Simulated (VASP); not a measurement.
# HfSi3W (P4/mmm) in VASP: further runs

Runs on HfSi3W. Level: PBE. Tasks: single point.

All numbers are computed with VASP 6.6.1; they aren't measurements. Logs are shortened: lines on timing, memory, paths and dates and some standing lists are left out, and cuts for length are marked.

## (1) The cell of the first run

It takes space group P4/mmm (No. 123, tetragonal). The conventional cell has a = 3.527 Å, b = 3.527 Å, c = 7.762 Å, α = 90.00°, β = 90.00°, γ = 90.00°. Hf (site symmetry 4/mmm) has 6 Si at 2.49 to 2.69 Å within 3.3 Å. Si (site symmetry 4mm) has 1 Si at 2.38 Å and 1 Hf at 2.69 Å and 4 W at 2.76 Å within 3.1 Å. Within 3.3 Å of Si (site symmetry 4/mmm) lie 4 Hf at 2.49 Å. W (site symmetry 4/mmm) has 8 Si at 2.76 Å and 4 W at 3.53 Å within 3.6 Å.

The cell was generated, and may not be a known phase.

## (2) Single point, PBE

Input file INCAR:

```
SYSTEM = HfSi3W
ALGO = Normal
EDIFF = 1E-6
ENCUT = 500
GGA = PE
GGA_COMPAT = .False.
ISIF = 2
ISMEAR = 0
LASPH = .True.
LCHARG = .True.
LELF = .True.
LREAL = .False.
LVHAR = .True.
LWAVE = .False.
NBANDS = 26
NELM = 120
PREC = Accurate
SIGMA = 0.2
```

Input file KPOINTS:

```
k-points
0
Gamma
  4 4 3
  0 0 0
```

Input file POSCAR:

```
HfSi3W
1.0
    3.5271981037      0.0000000000      0.0000000000
    0.0000000000      3.5271981037      0.0000000000
    0.0000000000      0.0000000000      7.7620865509
Hf Si W
1 3 1
Direct
    0.0000000000      0.0000000000      0.0000000000
    0.0000000000      0.0000000000      0.6534234487
    0.0000000000      0.0000000000      0.3465765513
    0.5000000000      0.5000000000      0.0000000000
    0.5000000000      0.5000000000      0.5000000000
```

Potentials or basis: VASP PAW PBE potentials, release 64 (Hf_pv, Si, W_sv).

Launch:

```
cat potpaw_PBE.64/Hf_pv/POTCAR potpaw_PBE.64/Si/POTCAR potpaw_PBE.64/W_sv/POTCAR > POTCAR
mpirun -np 1 vasp_std > vasp.out
```

OUTCAR:

```text
SYSTEM = HfSi3W
   EDIFF = 1E-6
   ENCUT = 500
   GGA = PE
   ISIF = 2
   ISMEAR = 0
   LASPH = .True.
   LREAL = .False.
   NELM = 120
   PREC = Accurate

 ion  position               nearest neighbor table
   1  0.000  0.000  0.000-   4 2.49   4 2.49   4 2.49   4 2.49   2 2.69   3 2.69
   2  0.000  0.000  0.653-   3 2.38   1 2.69   5 2.76   5 2.76   5 2.76   5 2.76
   3  0.000  0.000  0.347-   2 2.38   1 2.69   5 2.76   5 2.76   5 2.76   5 2.76
   4  0.500  0.500  0.000-   1 2.49   1 2.49   1 2.49   1 2.49
   5  0.500  0.500  0.500-   2 2.76   3 2.76   2 2.76   3 2.76   2 2.76   3 2.76   2 2.76   3 2.76

  LATTYP: Found a simple tetragonal cell.
 ALAT       =     3.5271981037
 C/A-ratio  =     2.2006381050

  Lattice vectors:

 A1 = (   3.5271981037,   0.0000000000,   0.0000000000)
 A2 = (   0.0000000000,   3.5271981037,   0.0000000000)
 A3 = (   0.0000000000,   0.0000000000,   7.7620865509)

Analysis of symmetry for initial positions (statically):
=====================================================================
 Subroutine PRICEL returns:
 Original cell was already a primitive cell.

 Routine SETGRP: Setting up the symmetry group for a
 simple tetragonal supercell.

 Subroutine GETGRP returns: Found 16 space group operations
 (whereof 16 operations were pure point group operations)
 out of a pool of 16 trial point group operations.

The static configuration has the point symmetry D_4h.

Analysis of symmetry for dynamics (positions and initial velocities):
=====================================================================
 Subroutine PRICEL returns:
 Original cell was already a primitive cell.

 Routine SETGRP: Setting up the symmetry group for a
 simple tetragonal supercell.

 Subroutine GETGRP returns: Found 16 space group operations
 (whereof 16 operations were pure point group operations)
 out of a pool of 16 trial point group operations.

The dynamic configuration has the point symmetry D_4h.

 Subroutine INISYM returns: Found 16 space group operations
 (whereof 16 operations are pure point group operations),
 and found     1 'primitive' translations

----------------------------------------------------------------------------------------

                                     Primitive cell

  volume of cell :      96.5691

  direct lattice vectors                    reciprocal lattice vectors
     3.527198104  0.000000000  0.000000000     0.283511153  0.000000000  0.000000000
     0.000000000  3.527198104  0.000000000     0.000000000  0.283511153  0.000000000
     0.000000000  0.000000000  7.762086551     0.000000000  0.000000000  0.128831339

  length of vectors
     3.527198104  3.527198104  7.762086551     0.283511153  0.283511153  0.128831339

  position of ions in fractional coordinates (direct lattice)
     0.000000000  0.000000000  0.000000000
     0.000000000  0.000000000  0.653423449
     0.000000000  0.000000000  0.346576551
     0.500000000  0.500000000  0.000000000
     0.500000000  0.500000000  0.500000000

  ion indices of the primitive-cell ions
   primitive index   ion index
                 1           1
                 2           2
                 3           3
                 4           4
                 5           5

----------------------------------------------------------------------------------------

 KPOINTS: k-points

Automatic generation of k-mesh.
 Grid dimensions read from file:
 generate k-points for:    4    4    3

 Generating k-lattice:

  Cartesian coordinates                     Fractional coordinates (reciprocal lattice)
     0.070877788  0.000000000  0.000000000     0.250000000  0.000000000  0.000000000
     0.000000000  0.070877788  0.000000000     0.000000000  0.250000000  0.000000000
     0.000000000  0.000000000  0.042943780     0.000000000  0.000000000  0.333333333

  Length of vectors
     0.070877788  0.070877788  0.042943780

  Shift w.r.t. Gamma in fractional coordinates (k-lattice)
     0.000000000  0.000000000  0.000000000

 Subroutine IBZKPT returns following result:
 ===========================================

 Found     12 irreducible k-points:

 Following reciprocal coordinates:
            Coordinates               Weight
  0.000000  0.000000  0.000000      1.000000
  0.250000  0.000000  0.000000      4.000000
  0.500000  0.000000  0.000000      2.000000
  0.250000  0.250000  0.000000      4.000000
  0.500000  0.250000  0.000000      4.000000
  0.500000  0.500000  0.000000      1.000000
  0.000000  0.000000  0.333333      2.000000
  0.250000  0.000000  0.333333      8.000000
  0.500000  0.000000  0.333333      4.000000
  0.250000  0.250000  0.333333      8.000000
  0.500000  0.250000  0.333333      8.000000
  0.500000  0.500000  0.333333      2.000000
   k-points           NKPTS =     12   k-points in BZ     NKDIM =     12   number of bands    NBANDS=     26
   number of dos      NEDOS =    301   number of ions     NIONS =      5
   total plane-waves  NPLWV =  47040
   dimension x,y,z NGX =    28 NGY =   28 NGZ =   60
   dimension x,y,z NGXF=    56 NGYF=   56 NGZF=  120
   ions per type =               1   3   1
   NGX,Y,Z   is equivalent  to a cutoff of  13.20, 13.20, 12.85 a.u.
   NGXF,Y,Z  is equivalent  to a cutoff of  26.39, 26.39, 25.70 a.u.
 SYSTEM =  HfSi3W
   PREC   = accura    normal or accurate (medium, high low for compatibility)
   ISTART =      0    job   : 0-new  1-cont  2-samecut
   ICHARG =      2    charge: 1-file 2-atom 10-const
   ISPIN  =      1    spin polarized calculation?
   LNONCOLLINEAR =      F non collinear calculations
   LSORBIT =      F    spin-orbit coupling
   LASPH  =      T    aspherical Exc in radial PAW
   ENCUT  =  500.0 eV  36.75 Ry    6.06 a.u.   6.43  6.43 14.15*2*pi/ulx,y,z
   NELM   =    120;   NELMIN=  2; NELMDL= -5     # of ELM steps
   EDIFF  = 0.1E-05   stopping-criterion for ELM
   LREAL  =      F    real-space projection
   EDIFFG = 0.1E-04   stopping-criterion for IOM
   NSW    =      0    number of steps for IOM
   IBRION =     -1    ionic relax: 0-MD 1-quasi-New 2-CG
   NFREE  =      0    steps in history (QN), initial steepest desc. (CG)
   ISIF   =      2    stress and relaxation
   ISYM   =      2    0-nonsym 1-usesym 2-fastsym
   POTIM  = 0.5000    time-step for ionic-motion
   TEBEG  =    0.0;   TEEND  =   0.0 temperature during run
   PSTRESS=    0.0 pullay stress
   NELECT =      36.0000    total number of electrons
   NUPDOWN=      -1.0000    fix difference up-down
   EMIN   =  10.00;   EMAX   =-10.00  energy-range for DOS
   EFERMI =   0.00;   METHOD = LEGACY
   ISMEAR =     0;   SIGMA  =   0.20  broadening in eV -4-tet -1-fermi 0-gaus
   EFERMI_NEDOS =   21; number of points for ismear=-14 and -15
   IALGO  =     38    algorithm
   IMIX   =      4    mixing-type and parameters
     AMIX     =   0.40;   BMIX     =  1.00
     AMIX_MAG =   1.60;   BMIX_MAG =  1.00
  volume/ion in A,a.u.               =      19.31       130.34
  Fermi-wavevector in a.u.,A,eV,Ry     =   1.178229  2.226529 18.887919  1.388223
  Thomas-Fermi vector in A             =   2.314561
   LORBIT       =      0    0 simple, 1 ext, 2 COOP (PROOUT), +10 PAW based schemes
   GGA     = PE    functional components
   LHFCALC =     F    Hartree Fock is set to
   AEXX    =    0.0000 exact exchange contribution
   IVDW    =     0    specifies the selected vdW correction
   LEPSILON=     F    determine dielectric tensor
   LRPA    =     F    only Hartree local field effects (RPA)
 non-spin polarized calculation
 Gauss-broadening in eV      SIGMA  =   0.20
  energy-cutoff  :      500.00
  volume of cell :       96.57
 maximum number of plane-waves:      2464
 NGX is ok and might be reduce to    28

 number of electron      36.0000001 magnetization

 Free energy of the ion-electron system (eV)
  ---------------------------------------------------
  ext. energy  EPLUGINS =         0.00000000
  ---------------------------------------------------
  free energy    TOTEN  =       -36.34998958 eV

  energy without entropy =      -36.28540278  energy(sigma->0) =      -36.31769618

 E-fermi :   6.5184     XC(G=0): -10.7530

 val. band max:        6.3080432815   @ k =   0.2500   0.2500   0.3333
 cond. band min:       6.5404961759   @ k =   0.0000   0.0000   0.0000
 fundamental gap:      0.2324528944
 Fermi energy:         6.5183968749

 k-point     1 :       0.0000    0.0000    0.0000
  band No.  band energies     occupation
      1     -67.7725      2.00000
      2     -31.9525      2.00000
      3     -31.9525      2.00000
      4     -31.8485      2.00000
      5     -23.7216      2.00000
      6     -23.3965      2.00000
[... 18 lines left out ...]
     25       9.0404      0.00000
     26      10.7119      0.00000

 k-point     2 :       0.2500    0.0000    0.0000
  band No.  band energies     occupation
      1     -67.7717      2.00000
      2     -31.9886      2.00000
      3     -31.9491      2.00000
      4     -31.8450      2.00000
      5     -23.7134      2.00000
      6     -23.4953      2.00000
[... 18 lines left out ...]
     25      10.9022      0.00000
     26      11.4413      0.00000

 k-point     3 :       0.5000    0.0000    0.0000
  band No.  band energies     occupation
      1     -67.7708      2.00000
      2     -32.0245      2.00000
      3     -31.9457      2.00000
      4     -31.8416      2.00000
      5     -23.7053      2.00000
      6     -23.5921      2.00000
[... 224 lines left out ...]
 k-point    11 :       0.5000    0.2500    0.3333
  band No.  band energies     occupation
      1     -67.7699      2.00000
      2     -32.0197      2.00000
      3     -31.9804      2.00000
      4     -31.8384      2.00000
      5     -23.6974      2.00000
      6     -23.5745      2.00000
[... 18 lines left out ...]
     25      10.4709      0.00000
     26      11.2439      0.00000

 k-point    12 :       0.5000    0.5000    0.3333
  band No.  band energies     occupation
      1     -67.7691      2.00000
      2     -32.0149      2.00000
      3     -32.0149      2.00000
      4     -31.8352      2.00000
      5     -23.6896      2.00000
      6     -23.5568      2.00000
[... 18 lines left out ...]
     25      10.1026      0.00000
     26      10.4382      0.00000

------------------------ aborting loop because EDIFF is reached ----------------------------------------

  FORCE on cell =-STRESS in cart. coord.  units (eV):
  Direction    XX          YY          ZZ          XY          YZ          ZX
  --------------------------------------------------------------------------------------
  -------------------------------------------------------------------------------------
  Total        0.1607212      0.1607212      0.1614377      0.0000000     -0.0000000      0.0000000
  in kB        2.6665248      2.6665248      2.6784113      0.0000000     -0.0000000      0.0000000
  external PRESSURE =       2.6704870 kB  Pullay stress =       0.0000000 kB

 VOLUME and BASIS-vectors are now :
 -----------------------------------------------------------------------------
  energy-cutoff  :      500.00
  volume of cell :       96.57
      direct lattice vectors                 reciprocal lattice vectors
     3.527198104  0.000000000  0.000000000     0.283511153  0.000000000  0.000000000
     0.000000000  3.527198104  0.000000000     0.000000000  0.283511153  0.000000000
     0.000000000  0.000000000  7.762086551     0.000000000  0.000000000  0.128831339

 POSITION                                       TOTAL-FORCE (eV/Angst)
 -----------------------------------------------------------------------------------
      0.00000      0.00000      0.00000        -0.000000      0.000000      0.000000
      0.00000      0.00000      5.07193        -0.000000      0.000000     -0.027539
      0.00000      0.00000      2.69016         0.000000      0.000000      0.027539
      1.76360      1.76360      0.00000        -0.000000      0.000000      0.000000
      1.76360      1.76360      3.88104        -0.000000      0.000000      0.000000
 -----------------------------------------------------------------------------------
    total drift:                                0.000000      0.000000      0.000000

  FREE ENERGIE OF THE ION-ELECTRON SYSTEM (eV)
  ---------------------------------------------------
  free  energy   TOTEN  =       -36.3499895758 eV

  energy  without entropy=      -36.2854027834  energy(sigma->0) =      -36.31769618
```

It took 32 s on 1 thread of Intel Xeon (Emerald Rapids), shared host; peak memory 0.21 GiB.

What came out:

- Free energy: -36.3500 eV
- Pressure: 0.3 GPa
- Largest force: 0.028 eV/Å
- Band gap on the k mesh: zero (bands 18 and 19 overlap by 0.55 eV)

Forces on the atoms (eV/Å):
```
Hf   0.000  0.000  0.000
Si   0.000  0.000 -0.028
Si   0.000  0.000  0.028
Si   0.000  0.000  0.000
W    0.000  0.000  0.000
```

Caveat: the k points lie up to 0.45 Å⁻¹ apart, too coarse for converged energies and pressures of a metal; spin-orbit coupling is left out, which moves the levels of the heavy elements.

## (3) Single point, PBE

This run uses another cell than the first one, of 22.74 Å³/atom.

Input file INCAR:

```
SYSTEM = HfSi3W
  PREC = Accurate
  ENCUT = 500
  EDIFF = 1E-6
  ISMEAR = 0
  SIGMA = 0.2
  LREAL = .False.
  LASPH = .True.
  NELM = 120
  ALGO = Normal
  ISIF = 2
  LWAVE = .False.
  LCHARG = .False.
  GGA = PE
  NBANDS = 26
  GGA_COMPAT = .False.
```

Input file KPOINTS:

```
Automatic mesh
0
Gamma
  4 4 3
  0 0 0
```

Input file POSCAR:

```
HfSi3W
1.0
    4.6694220609      0.0000000000      0.0000000000
    0.0000000000      4.6694220609      0.0000000000
    0.0000000000      0.0000000000      5.2146262562
Hf Si W
1 3 1
Direct
    0.0000000000      0.0000000000      0.5000000000
    0.5000000000      0.0000000000      0.0000000000
    0.0000000000      0.5000000000      0.0000000000
    0.5000000000      0.5000000000      0.5000000000
    0.0000000000      0.0000000000      0.0000000000
```

Potentials or basis: VASP PAW PBE potentials, release 64 (Hf_pv, Si, W_sv).

Launch:

```
cat potpaw_PBE.64/Hf_pv/POTCAR potpaw_PBE.64/Si/POTCAR potpaw_PBE.64/W_sv/POTCAR > POTCAR
mpirun -np 1 vasp_std > vasp.out
```

Run time: 29 s. Hardware: 1 thread of Intel Xeon 8481C, shared host; peak memory 0.23 GiB.

Results (log left out):

| Property | Result |
| --- | --- |
| Free energy | -34.7948 eV |
| Pressure | -0.2 GPa |
| Band gap on the k mesh | zero (bands 18 and 19 overlap by 0.72 eV) |

Stress tensor (GPa, compression positive):
```
-0.05  0.00  0.00
 0.00 -0.05  0.00
 0.00  0.00 -0.47
```

Levels at points of the mesh, in eV from the Fermi level:
| k point | band 15 | band 16 | band 17 | band 18 | band 19 | band 20 | band 21 | band 22 |
| --- | --- | --- | --- | --- | --- | --- | --- | --- |
| (0.00, 0.00, 0.00) | -2.01 | -2.01 | -1.05 | 0.36 | 1.01 | 1.28 | 1.28 | 1.30 |
| (0.50, 0.00, 0.00) | -1.93 | -1.90 | -0.86 | -0.23 | -0.14 | 0.40 | 0.89 | 2.00 |
| (0.50, 0.50, 0.00) | -2.99 | -2.66 | -0.53 | -0.53 | -0.25 | 1.13 | 2.17 | 2.38 |

Caveat: the k points lie up to 0.40 Å⁻¹ apart, too coarse for converged energies and pressures of a metal; spin-orbit coupling is left out, which moves the levels of the heavy elements.

The gap in the log of VASP goes by the Fermi energy; the results here count the filled bands.